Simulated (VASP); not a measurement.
# Au (Fm-3m) in VASP: single point with PBE+D3(BJ)

Aim: the single point of Au with PBE+D3(BJ).

All numbers are computed with VASP 6.6.1; they aren't measurements. Logs are shortened: lines on timing, memory, paths and dates and some standing lists are left out, and cuts for length are marked.

## Step 1: The cell of the first run

Symmetry: Fm-3m, No. 225, cubic system. Conventional cell: a = 4.103 Å, b = 4.103 Å, c = 4.103 Å, α = 90.00°, β = 90.00°, γ = 90.00°. Within 3.8 Å of Au (site symmetry m-3m) lie 12 Au at 2.90 Å.

## Step 2: Single point, PBE+D3(BJ)

Contents of INCAR:

```
SYSTEM = Au
  PREC = Accurate
  ENCUT = 500
  EDIFF = 1E-6
  ISMEAR = 0
  SIGMA = 0.1
  LREAL = .False.
  LASPH = .True.
  NELM = 120
  ALGO = Normal
  ISIF = 2
  LWAVE = .False.
  LCHARG = .False.
  GGA = PE
  IVDW = 12
  NBANDS = 12
  GGA_COMPAT = .False.
```

Contents of KPOINTS:

```
Automatic mesh
0
Gamma
  18 18 18
  0 0 0
```

Contents of POSCAR:

```
Au
1.0
    0.0000000000      2.0516124962      2.0516124962
    2.0516124962      0.0000000000      2.0516124962
    2.0516124962      2.0516124962      0.0000000000
Au
1
Direct
    0.0000000000      0.0000000000      0.0000000000
```

Potentials or basis: VASP PAW PBE potentials, release 64 (Au).

Launch:

```bash
$ cat potpaw_PBE.64/Au/POTCAR > POTCAR
$ mpirun -np 1 vasp_std > vasp.out
```

OUTCAR:

```text
SYSTEM = Au
   PREC = Accurate
   ENCUT = 500
   EDIFF = 1E-6
   ISMEAR = 0
   LREAL = .False.
   LASPH = .True.
   NELM = 120
   ISIF = 2
   GGA = PE
   IVDW = 12
 IVDW          = 12

 ion  position               nearest neighbor table
   1  0.000  0.000  0.000-

  LATTYP: Found a face centered cubic cell.
 ALAT       =     4.1032249924

  Lattice vectors:

 A1 = (   0.0000000000,   2.0516124962,   2.0516124962)
 A2 = (   2.0516124962,   0.0000000000,   2.0516124962)
 A3 = (   2.0516124962,   2.0516124962,   0.0000000000)

Analysis of symmetry for initial positions (statically):
=====================================================================
 Subroutine PRICEL returns:
 Original cell was already a primitive cell.

 Routine SETGRP: Setting up the symmetry group for a
 face centered cubic supercell.

 Subroutine GETGRP returns: Found 48 space group operations
 (whereof 48 operations were pure point group operations)
 out of a pool of 48 trial point group operations.

The static configuration has the point symmetry O_h .

Analysis of symmetry for dynamics (positions and initial velocities):
=====================================================================
 Subroutine PRICEL returns:
 Original cell was already a primitive cell.

 Routine SETGRP: Setting up the symmetry group for a
 face centered cubic supercell.

 Subroutine GETGRP returns: Found 48 space group operations
 (whereof 48 operations were pure point group operations)
 out of a pool of 48 trial point group operations.

The dynamic configuration has the point symmetry O_h .

 Subroutine INISYM returns: Found 48 space group operations
 (whereof 48 operations are pure point group operations),
 and found     1 'primitive' translations

----------------------------------------------------------------------------------------

                                     Primitive cell

  volume of cell :      17.2709

  direct lattice vectors                    reciprocal lattice vectors
     0.000000000  2.051612496  2.051612496    -0.243710740  0.243710740  0.243710740
     2.051612496  0.000000000  2.051612496     0.243710740 -0.243710740  0.243710740
     2.051612496  2.051612496  0.000000000     0.243710740  0.243710740 -0.243710740

  length of vectors
     2.901418217  2.901418217  2.901418217     0.422119384  0.422119384  0.422119384

  position of ions in fractional coordinates (direct lattice)
     0.000000000  0.000000000  0.000000000

  ion indices of the primitive-cell ions
   primitive index   ion index
                 1           1

----------------------------------------------------------------------------------------

 KPOINTS: Automatic mesh

Automatic generation of k-mesh.
 Grid dimensions read from file:
 generate k-points for:   18   18   18

 Generating k-lattice:

  Cartesian coordinates                     Fractional coordinates (reciprocal lattice)
    -0.013539486  0.013539486  0.013539486     0.055555556  0.000000000  0.000000000
     0.013539486 -0.013539486  0.013539486     0.000000000  0.055555556  0.000000000
     0.013539486  0.013539486 -0.013539486     0.000000000  0.000000000  0.055555556

  Length of vectors
     0.023451077  0.023451077  0.023451077

  Shift w.r.t. Gamma in fractional coordinates (k-lattice)
     0.000000000  0.000000000  0.000000000

 Subroutine IBZKPT returns following result:
 ===========================================

 Found    195 irreducible k-points:

 Following reciprocal coordinates:
            Coordinates               Weight
  0.000000  0.000000  0.000000      1.000000
  0.055556  0.000000  0.000000      8.000000
  0.111111  0.000000  0.000000      8.000000
  0.166667  0.000000  0.000000      8.000000
  0.222222  0.000000  0.000000      8.000000
  0.277778  0.000000  0.000000      8.000000
[... 16 lines left out ...]
 -0.277778  0.055556  0.000000     24.000000
 -0.222222  0.055556  0.000000     24.000000
 [... further k-points ...]
   k-points           NKPTS =    195   k-points in BZ     NKDIM =    195   number of bands    NBANDS=     12
   number of dos      NEDOS =    301   number of ions     NIONS =      1
   total plane-waves  NPLWV =  13824
   dimension x,y,z NGX =    24 NGY =   24 NGZ =   24
   dimension x,y,z NGXF=    48 NGYF=   48 NGZF=   48
   ions per type =               1
   NGX,Y,Z   is equivalent  to a cutoff of  13.75, 13.75, 13.75 a.u.
   NGXF,Y,Z  is equivalent  to a cutoff of  27.50, 27.50, 27.50 a.u.
 SYSTEM =  Au
   PREC   = accura    normal or accurate (medium, high low for compatibility)
   ISTART =      0    job   : 0-new  1-cont  2-samecut
   ICHARG =      2    charge: 1-file 2-atom 10-const
   ISPIN  =      1    spin polarized calculation?
   LNONCOLLINEAR =      F non collinear calculations
   LSORBIT =      F    spin-orbit coupling
   LASPH  =      T    aspherical Exc in radial PAW
   ENCUT  =  500.0 eV  36.75 Ry    6.06 a.u.   5.29  5.29  5.29*2*pi/ulx,y,z
   NELM   =    120;   NELMIN=  2; NELMDL= -5     # of ELM steps
   EDIFF  = 0.1E-05   stopping-criterion for ELM
   LREAL  =      F    real-space projection
   EDIFFG = 0.1E-04   stopping-criterion for IOM
   NSW    =      0    number of steps for IOM
   IBRION =     -1    ionic relax: 0-MD 1-quasi-New 2-CG
   NFREE  =      0    steps in history (QN), initial steepest desc. (CG)
   ISIF   =      2    stress and relaxation
   ISYM   =      2    0-nonsym 1-usesym 2-fastsym
   POTIM  = 0.5000    time-step for ionic-motion
   TEBEG  =    0.0;   TEEND  =   0.0 temperature during run
   PSTRESS=    0.0 pullay stress
   NELECT =      11.0000    total number of electrons
   NUPDOWN=      -1.0000    fix difference up-down
   EMIN   =  10.00;   EMAX   =-10.00  energy-range for DOS
   EFERMI =   0.00;   METHOD = LEGACY
   ISMEAR =     0;   SIGMA  =   0.10  broadening in eV -4-tet -1-fermi 0-gaus
   EFERMI_NEDOS =   21; number of points for ismear=-14 and -15
   IALGO  =     38    algorithm
   IMIX   =      4    mixing-type and parameters
     AMIX     =   0.40;   BMIX     =  1.00
     AMIX_MAG =   1.60;   BMIX_MAG =  1.00
  volume/ion in A,a.u.               =      17.27       116.55
  Fermi-wavevector in a.u.,A,eV,Ry     =   1.408533  2.661742 26.993489  1.983966
  Thomas-Fermi vector in A             =   2.530681
   LORBIT       =      0    0 simple, 1 ext, 2 COOP (PROOUT), +10 PAW based schemes
   GGA     = PE    functional components
   LHFCALC =     F    Hartree Fock is set to
   AEXX    =    0.0000 exact exchange contribution
   IVDW    =    12    specifies the selected vdW correction
   LEPSILON=     F    determine dielectric tensor
   LRPA    =     F    only Hartree local field effects (RPA)
 non-spin polarized calculation
 Gauss-broadening in eV      SIGMA  =   0.10
  energy-cutoff  :      500.00
  volume of cell :       17.27
 maximum number of plane-waves:       452
 NGX is ok and might be reduce to    24

 number of electron      11.0000001 magnetization

 Free energy of the ion-electron system (eV)
  ---------------------------------------------------
  ext. energy  EPLUGINS =         0.00000000
  ---------------------------------------------------
  free energy    TOTEN  =        -3.20980345 eV

  energy without entropy =       -3.20847348  energy(sigma->0) =       -3.20913847

 E-fermi :   9.2257     XC(G=0): -12.6367

 val. band max:        9.2218536838   @ k =   0.5000   0.2778   0.1111
 cond. band min:       9.2350524629   @ k =   0.5000   0.1667   0.0556
 fundamental gap:      0.0131987791
 Fermi energy:         9.2257014453

 k-point     1 :       0.0000    0.0000    0.0000
  band No.  band energies     occupation
      1      -0.4619      2.00000
      2       4.6335      2.00000
      3       4.6335      2.00000
      4       4.6335      2.00000
      5       6.1129      2.00000
      6       6.1129      2.00000
      7      23.7930      0.00000
      8      27.7163      0.00000
      9      27.7163      0.00000
     10      27.7163      0.00000
     11      32.5772      0.00000
     12      37.0712      0.00000

 k-point     2 :       0.0556    0.0000    0.0000
  band No.  band energies     occupation
      1      -0.3552      2.00000
      2       4.5988      2.00000
      3       4.6701      2.00000
      4       4.6701      2.00000
      5       6.0961      2.00000
      6       6.0961      2.00000
      7      23.9175      0.00000
      8      27.0024      0.00000
      9      27.8411      0.00000
     10      27.8411      0.00000
     11      33.1781      0.00000
     12      35.7478      0.00000

 k-point     3 :       0.1111    0.0000    0.0000
  band No.  band energies     occupation
      1      -0.0437      2.00000
      2       4.5110      2.00000
      3       4.7658      2.00000
      4       4.7658      2.00000
      5       6.0622      2.00000
      6       6.0622      2.00000
      7      24.1908      0.00000
      8      25.5323      0.00000
      9      28.1929      0.00000
     10      28.1929      0.00000
     11      32.8853      0.00000
     12      35.1196      0.00000

 k-point     4 :       0.1667    0.0000    0.0000
  band No.  band energies     occupation
      1       0.4421      2.00000
      2       4.4204      2.00000
      3       4.8728      2.00000
      4       4.8728      2.00000
      5       6.0626      2.00000
      6       6.0626      2.00000
      7      23.3892      0.00000
      8      24.8748      0.00000
      9      28.6858      0.00000
     10      28.6858      0.00000
     11      31.4955      0.00000
     12      33.6698      0.00000

 k-point     5 :       0.2222    0.0000    0.0000
  band No.  band energies     occupation
      1       1.0296      2.00000
      2       4.4236      2.00000
      3       4.9188      2.00000
      4       4.9188      2.00000
      5       6.1704      2.00000
      6       6.1704      2.00000
      7      21.4085      0.00000
      8      24.9450      0.00000
      9      29.0718      0.00000
     10      29.0718      0.00000
     11      30.8325      0.00000
     12      32.4740      0.00000
[... 228 lines left out ...]
      1       2.1333      2.00000
      2       4.6258      2.00000
      3       4.7085      2.00000
      4       6.3131      2.00000
      5       6.9578      2.00000
      6       7.7722      2.00000
      7      14.3366      0.00000
      8      23.5879      0.00000
      9      25.9028      0.00000
     10      27.1723      0.00000
     11      33.0850      0.00000
     12      33.7146      0.00000

 k-point    22 :      -0.3333    0.0556    0.0000
  band No.  band energies     occupation
      1       2.0580      2.00000
      2       4.7176      2.00000
      3       4.7939      2.00000
      4       5.4701      2.00000
      5       6.6383      2.00000
      6       7.2183      2.00000
      7      16.3828      0.00000
      8      23.9778      0.00000
      9      26.3915      0.00000
     10      28.2878      0.00000
     11      31.9542      0.00000
     12      33.0594      0.00000

 k-point    23 :      -0.2778    0.0556    0.0000
  band No.  band energies     occupation
      1       1.8044      2.00000
      2       4.6808      2.00000
      3       4.8901      2.00000
      4       4.8962      2.00000
      5       6.2988      2.00000
      6       6.8188      2.00000
      7      18.5659      0.00000
      8      24.4555      0.00000
      9      27.0618      0.00000
     10      29.6465      0.00000
     11      30.7463      0.00000
     12      32.2068      0.00000

 k-point    24 :      -0.2222    0.0556    0.0000
  band No.  band energies     occupation
      1       1.3149      2.00000
      2       4.3776      2.00000
      3       4.9325      2.00000
      4       4.9685      2.00000
      5       6.0224      2.00000
      6       6.4932      2.00000
      7      20.7534      0.00000
      8      24.8363      0.00000
      9      27.6670      0.00000
     10      29.9771      0.00000
     11      30.5167      0.00000
     12      31.9712      0.00000

 [... further k-points ...]

------------------------ aborting loop because EDIFF is reached ----------------------------------------

 Edisp (eV)   -0.65633

 E8    (eV) :    -0.2950

  FORCE on cell =-STRESS in cart. coord.  units (eV):
  Direction    XX          YY          ZZ          XY          YZ          ZX
  --------------------------------------------------------------------------------------
  -------------------------------------------------------------------------------------
  Total      -0.03058    -0.03058    -0.03058     0.00000     0.00000     0.00000
  in kB      -2.83698    -2.83698    -2.83698     0.00000     0.00000     0.00000
  external pressure =       -2.84 kB  Pullay stress =        0.00 kB

 VOLUME and BASIS-vectors are now :
 -----------------------------------------------------------------------------
  energy-cutoff  :      500.00
  volume of cell :       17.27
      direct lattice vectors                 reciprocal lattice vectors
     0.000000000  2.051612496  2.051612496    -0.243710740  0.243710740  0.243710740
     2.051612496  0.000000000  2.051612496     0.243710740 -0.243710740  0.243710740
     2.051612496  2.051612496  0.000000000     0.243710740  0.243710740 -0.243710740

 POSITION                                       TOTAL-FORCE (eV/Angst)
 -----------------------------------------------------------------------------------
      0.00000      0.00000      0.00000        -0.000000      0.000000     -0.000000
 -----------------------------------------------------------------------------------
    total drift:                               -0.000000      0.000000      0.000000

  FREE ENERGIE OF THE ION-ELECTRON SYSTEM (eV)
  ---------------------------------------------------
  free  energy   TOTEN  =        -3.8661340961 eV

  energy  without entropy=       -3.8648041341  energy(sigma->0) =       -3.86546912
```

Wall time 23 s (1 thread of Intel Xeon 8481C, shared host); peak memory 0.18 GiB.

Results:

| Item | Value |
| --- | --- |
| Free energy | -3.8661 eV |
| Pressure | -0.3 GPa |
| Band gap on the k mesh | zero (an odd number of electrons rules out a gap without spin polarisation) |
| Dispersion energy per atom | -0.656 eV |

Levels at points of the mesh, in eV from the Fermi level:
```tsv
k point	band 3	band 4	band 5	band 6	band 7	band 8	band 9	band 10
(0.00, 0.00, 0.00)	-4.59	-4.59	-3.11	-3.11	14.57	18.49	18.49	18.49
(0.50, 0.00, 0.00)	-4.63	-1.94	-1.94	-0.87	3.03	14.02	17.06	17.06
(0.50, 0.50, 0.00)	-1.98	-1.63	-1.63	1.09	5.69	10.00	10.00	17.09
```

Caveat: spin-orbit coupling is left out, which moves the levels of the heavy elements.
